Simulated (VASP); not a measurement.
# Ni (Fm-3m) in VASP: single point with PBE

Aim: the single point of Ni with PBE.

Program: VASP 6.6.1. These are calculated values, not measurements. Logs are shortened: lines on timing, memory, paths and dates and some standing lists are left out, and cuts for length are marked.

## Step 1: The cell of the first run

The structure is cubic, space group Fm-3m (No. 225). Conventional cell: a = 3.540 Å, b = 3.540 Å, c = 3.540 Å, α = 90.00°, β = 90.00°, γ = 90.00°. Ni (site symmetry m-3m) has 12 Ni at 2.50 Å within 3.3 Å.

## Step 2: Single point, PBE, collinear spin, ferromagnetic start

INCAR

```
  PREC = Accurate
  ENCUT = 600
  EDIFF = 1E-6
  ISMEAR = -1
  SIGMA = 0.1
  LREAL = False
  LASPH = True
  NELM = 200
  ALGO = Normal
  ISIF = 2
  LWAVE = False
  LCHARG = False
  ISPIN = 2
  MAGMOM = 2
  LORBIT = 11
  LMAXMIX = 4
  GGA = PE
  NBANDS = 15
  GGA_COMPAT = False
```

KPOINTS

```
Automatic mesh
0
Gamma
  15 15 15
```

POSCAR

```
Ni
1.0
    0.0000000000      1.7699333300      1.7699333300
    1.7699333300      0.0000000000      1.7699333300
    1.7699333300      1.7699333300      0.0000000000
Ni
1
Direct
    0.0000000000      0.0000000000      0.0000000000
```

Potentials or basis: VASP PAW PBE potentials, release 64 (Ni).

On the command line:

```
cat potpaw_PBE.64/Ni/POTCAR > POTCAR
mpirun -np 1 vasp_std > vasp.out
```

OUTCAR:

```text
PREC = Accurate
   ENCUT = 600
   EDIFF = 1E-6
   ISMEAR = -1
   LREAL = False
   LASPH = True
   NELM = 200
   ISIF = 2
   ISPIN = 2
   LORBIT = 11
   GGA = PE

 ion  position               nearest neighbor table
   1  0.000  0.000  0.000-

  LATTYP: Found a face centered cubic cell.
 ALAT       =     3.5398666600

  Lattice vectors:

 A1 = (   0.0000000000,   1.7699333300,   1.7699333300)
 A2 = (   1.7699333300,   0.0000000000,   1.7699333300)
 A3 = (   1.7699333300,   1.7699333300,   0.0000000000)

Analysis of symmetry for initial positions (statically):
=====================================================================
 Subroutine PRICEL returns:
 Original cell was already a primitive cell.

 Routine SETGRP: Setting up the symmetry group for a
 face centered cubic supercell.

 Subroutine GETGRP returns: Found 48 space group operations
 (whereof 48 operations were pure point group operations)
 out of a pool of 48 trial point group operations.

The static configuration has the point symmetry O_h .

Analysis of symmetry for dynamics (positions and initial velocities):
=====================================================================
 Subroutine PRICEL returns:
 Original cell was already a primitive cell.

 Routine SETGRP: Setting up the symmetry group for a
 face centered cubic supercell.

 Subroutine GETGRP returns: Found 48 space group operations
 (whereof 48 operations were pure point group operations)
 out of a pool of 48 trial point group operations.

The dynamic configuration has the point symmetry O_h .

Analysis of structural, dynamic, and magnetic symmetry:
=====================================================================
 Subroutine PRICEL returns:
 Original cell was already a primitive cell.

 Routine SETGRP: Setting up the symmetry group for a
 face centered cubic supercell.

 Subroutine GETGRP returns: Found 48 space group operations
 (whereof 48 operations were pure point group operations)
 out of a pool of 48 trial point group operations.

The overall configuration has the point symmetry O_h .

 Subroutine INISYM returns: Found 48 space group operations
 (whereof 48 operations are pure point group operations),
 and found     1 'primitive' translations

----------------------------------------------------------------------------------------

                                     Primitive cell

  volume of cell :      11.0892

  direct lattice vectors                    reciprocal lattice vectors
     0.000000000  1.769933330  1.769933330    -0.282496516  0.282496516  0.282496516
     1.769933330  0.000000000  1.769933330     0.282496516 -0.282496516  0.282496516
     1.769933330  1.769933330  0.000000000     0.282496516  0.282496516 -0.282496516

  length of vectors
     2.503063720  2.503063720  2.503063720     0.489298319  0.489298319  0.489298319

  position of ions in fractional coordinates (direct lattice)
     0.000000000  0.000000000  0.000000000

  ion indices of the primitive-cell ions
   primitive index   ion index
                 1           1

----------------------------------------------------------------------------------------

 KPOINTS: Automatic mesh

Automatic generation of k-mesh.
 Grid dimensions read from file:
 generate k-points for:   15   15   15

 Generating k-lattice:

  Cartesian coordinates                     Fractional coordinates (reciprocal lattice)
    -0.018833101  0.018833101  0.018833101     0.066666667  0.000000000  0.000000000
     0.018833101 -0.018833101  0.018833101     0.000000000  0.066666667  0.000000000
     0.018833101  0.018833101 -0.018833101     0.000000000  0.000000000  0.066666667

  Length of vectors
     0.032619888  0.032619888  0.032619888

  Shift w.r.t. Gamma in fractional coordinates (k-lattice)
     0.000000000  0.000000000  0.000000000

 Subroutine IBZKPT returns following result:
 ===========================================

 Found    120 irreducible k-points:

 Following reciprocal coordinates:
            Coordinates               Weight
  0.000000  0.000000  0.000000      1.000000
  0.066667  0.000000  0.000000      8.000000
  0.133333  0.000000  0.000000      8.000000
  0.200000  0.000000  0.000000      8.000000
  0.266667  0.000000  0.000000      8.000000
  0.333333  0.000000  0.000000      8.000000
[... 16 lines left out ...]
  0.133333  0.133333  0.000000      6.000000
  0.200000  0.133333  0.000000     24.000000
 [... further k-points ...]
   k-points           NKPTS =    120   k-points in BZ     NKDIM =    120   number of bands    NBANDS=     15
   number of dos      NEDOS =    301   number of ions     NIONS =      1
   total plane-waves  NPLWV =   8000
   dimension x,y,z NGX =    20 NGY =   20 NGZ =   20
   dimension x,y,z NGXF=    40 NGYF=   40 NGZF=   40
   ions per type =               1
   NGX,Y,Z   is equivalent  to a cutoff of  13.28, 13.28, 13.28 a.u.
   NGXF,Y,Z  is equivalent  to a cutoff of  26.57, 26.57, 26.57 a.u.
 SYSTEM =  unknown system
   PREC   = accura    normal or accurate (medium, high low for compatibility)
   ISTART =      0    job   : 0-new  1-cont  2-samecut
   ICHARG =      2    charge: 1-file 2-atom 10-const
   ISPIN  =      2    spin polarized calculation?
   LNONCOLLINEAR =      F non collinear calculations
   LSORBIT =      F    spin-orbit coupling
   LASPH  =      T    aspherical Exc in radial PAW
   ENCUT  =  600.0 eV  44.10 Ry    6.64 a.u.   5.00  5.00  5.00*2*pi/ulx,y,z
   NELM   =    200;   NELMIN=  2; NELMDL= -5     # of ELM steps
   EDIFF  = 0.1E-05   stopping-criterion for ELM
   LREAL  =      F    real-space projection
[... 7 lines left out ...]
   TEBEG  =    0.0;   TEEND  =   0.0 temperature during run
   PSTRESS=    0.0 pullay stress
   NELECT =      10.0000    total number of electrons
   NUPDOWN=      -1.0000    fix difference up-down
   EMIN   =  10.00;   EMAX   =-10.00  energy-range for DOS
   EFERMI =   0.00;   METHOD = LEGACY
   ISMEAR =    -1;   SIGMA  =   0.10  broadening in eV -4-tet -1-fermi 0-gaus
   EFERMI_NEDOS =   21; number of points for ismear=-14 and -15
   IALGO  =     38    algorithm
   IMIX   =      4    mixing-type and parameters
     AMIX     =   0.40;   BMIX     =  1.00
     AMIX_MAG =   1.60;   BMIX_MAG =  1.00
  volume/ion in A,a.u.               =      11.09        74.83
  Fermi-wavevector in a.u.,A,eV,Ry     =   1.581641  2.988868 34.036176  2.501588
  Thomas-Fermi vector in A             =   2.681686
   LORBIT       =     11    0 simple, 1 ext, 2 COOP (PROOUT), +10 PAW based schemes
   GGA     = PE    functional components
   LHFCALC =     F    Hartree Fock is set to
   AEXX    =    0.0000 exact exchange contribution
   IVDW    =     0    specifies the selected vdW correction
   LEPSILON=     F    determine dielectric tensor
   LRPA    =     F    only Hartree local field effects (RPA)
 spin polarized calculation
  energy-cutoff  :      600.00
  volume of cell :       11.09
 maximum number of plane-waves:       378
   NGX =  9   NGY =  9   NGZ =  9

 number of electron      10.0000009 magnetization       0.6322699

 Free energy of the ion-electron system (eV)
  ---------------------------------------------------
  ext. energy  EPLUGINS =         0.00000000
  ---------------------------------------------------
  free energy    TOTEN  =        -5.49684078 eV

  energy without entropy =       -5.44305226  energy(sigma->0) =       -5.46994652

 E-fermi :   9.0980     XC(G=0): -13.1433

 val. band max:        9.0970390530   @ k =  -0.4000   0.0667   0.0000
 cond. band min:       9.1009798895   @ k =  -0.4667   0.3333   0.1333
 fundamental gap:      0.0039408365
 Fermi energy:         9.0980043939

 spin component 1

 k-point     1 :       0.0000    0.0000    0.0000
  band No.  band energies     occupation
      1       0.2295      1.00000
      2       6.7283      1.00000
      3       6.7283      1.00000
      4       6.7283      1.00000
      5       7.8588      1.00000
      6       7.8588      1.00000
      7      32.6703      0.00000
      8      36.3787      0.00000
      9      36.3787      0.00000
     10      36.3787      0.00000
     11      39.2612      0.00000
     12      39.2612      0.00000
     13      39.2612      0.00000
     14      42.2698      0.00000
     15      48.3549      0.00000

 k-point     2 :       0.0667    0.0000    0.0000
  band No.  band energies     occupation
      1       0.4009      1.00000
      2       6.6852      1.00000
      3       6.7657      1.00000
      4       6.7657      1.00000
      5       7.8432      1.00000
      6       7.8432      1.00000
      7      32.0312      0.00000
      8      34.5049      0.00000
      9      35.9683      0.00000
     10      35.9683      0.00000
     11      39.8703      0.00000
     12      39.8703      0.00000
     13      40.4008      0.00000
     14      43.6842      0.00000
     15      46.7989      0.00000
[... 365 lines left out ...]
      3       6.9753      1.00000
      4       6.9753      1.00000
      5       7.5891      1.00000
      6       7.9696      0.99999
      7      31.2215      0.00000
      8      32.1878      0.00000
      9      32.1878      0.00000
     10      33.4787      0.00000
     11      39.7631      0.00000
     12      42.6620      0.00000
     13      43.4123      0.00000
     14      43.4123      0.00000
     15      47.0264      0.00000

 k-point    24 :       0.2000    0.1333    0.0000
  band No.  band energies     occupation
      1       1.7105      1.00000
      2       6.2773      1.00000
      3       7.0731      1.00000
      4       7.0982      1.00000
      5       7.5258      1.00000
      6       8.0277      0.99998
      7      28.5658      0.00000
      8      31.0828      0.00000
      9      31.6034      0.00000
     10      33.8519      0.00000
     11      38.0310      0.00000
     12      42.6576      0.00000
     13      44.3878      0.00000
     14      44.9706      0.00000
     15      49.5914      0.00000

 [... further k-points ...]

 spin component 2

 k-point     1 :       0.0000    0.0000    0.0000
  band No.  band energies     occupation
      1       0.1964      1.00000
      2       7.4748      1.00000
      3       7.4748      1.00000
      4       7.4748      1.00000
      5       8.4656      0.99821
      6       8.4656      0.99821
      7      32.5076      0.00000
      8      36.3681      0.00000
      9      36.3681      0.00000
     10      36.3681      0.00000
     11      39.3607      0.00000
     12      39.3607      0.00000
     13      39.3607      0.00000
     14      42.1401      0.00000
     15      48.5434      0.00000

 k-point     2 :       0.0667    0.0000    0.0000
  band No.  band energies     occupation
      1       0.3680      1.00000
      2       7.4259      1.00000
      3       7.5137      1.00000
      4       7.5137      1.00000
      5       8.4490      0.99848
      6       8.4490      0.99848
      7      31.9379      0.00000
      8      34.4792      0.00000
      9      35.9871      0.00000
     10      35.9871      0.00000
     11      39.9342      0.00000
     12      39.9342      0.00000
     13      40.3925      0.00000
     14      43.6225      0.00000
     15      46.9611      0.00000
[... 365 lines left out ...]
      3       7.7309      1.00000
      4       7.7309      1.00000
      5       8.1761      0.99990
      6       8.5805      0.99438
      7      31.1810      0.00000
      8      32.2655      0.00000
      9      32.2655      0.00000
     10      33.4133      0.00000
     11      39.9645      0.00000
     12      42.6690      0.00000
     13      43.3707      0.00000
     14      43.3707      0.00000
     15      46.9379      0.00000

 k-point    24 :       0.2000    0.1333    0.0000
  band No.  band energies     occupation
      1       1.6833      1.00000
      2       6.9815      1.00000
      3       7.7985      1.00000
      4       7.8514      1.00000
      5       8.1356      0.99993
      6       8.6481      0.98901
      7      28.6348      0.00000
      8      31.1665      0.00000
      9      31.5708      0.00000
     10      33.8242      0.00000
     11      38.2382      0.00000
     12      42.6396      0.00000
     13      44.3268      0.00000
     14      44.9227      0.00000
     15      49.7421      0.00000

 [... further k-points ...]
[... 5 lines left out ...]
  --------------------------------------------------------------------------------------
  -------------------------------------------------------------------------------------
  Total       -0.2071359     -0.2071359     -0.2071359      0.0000000      0.0000000     -0.0000000
  in kB      -29.9271458    -29.9271458    -29.9271458      0.0000000      0.0000000     -0.0000000
  external PRESSURE =     -29.9271458 kB  Pullay stress =       0.0000000 kB

 VOLUME and BASIS-vectors are now :
 -----------------------------------------------------------------------------
  energy-cutoff  :      600.00
  volume of cell :       11.09
      direct lattice vectors                 reciprocal lattice vectors
     0.000000000  1.769933330  1.769933330    -0.282496516  0.282496516  0.282496516
     1.769933330  0.000000000  1.769933330     0.282496516 -0.282496516  0.282496516
     1.769933330  1.769933330  0.000000000     0.282496516  0.282496516 -0.282496516

 POSITION                                       TOTAL-FORCE (eV/Angst)
 -----------------------------------------------------------------------------------
      0.00000      0.00000      0.00000         0.000000      0.000000      0.000000
 -----------------------------------------------------------------------------------
    total drift:                                0.000000      0.000000      0.000000

  FREE ENERGIE OF THE ION-ELECTRON SYSTEM (eV)
  ---------------------------------------------------
  free  energy   TOTEN  =        -5.4968407795 eV

  energy  without entropy=       -5.4430522642  energy(sigma->0) =       -5.46994652

 total charge

# of ion       s       p       d       tot
------------------------------------------
    1        0.490   0.481   8.306   9.277

 magnetization (x)

# of ion       s       p       d       tot
------------------------------------------
    1       -0.006  -0.024   0.675   0.645
```

Run time: 50 s. Hardware: 1 thread of Intel Xeon 8481C, shared host; peak memory 0.16 GiB.

What came out:

```yaml
Free_energy: -5.4968 eV
Pressure: -3.0 GPa
Net_moment: 0.63 μB per cell
Site_moments: Ni +0.65 μB
Valence_electrons_inside_the_program's_atomic_spheres: Ni 9.28
```
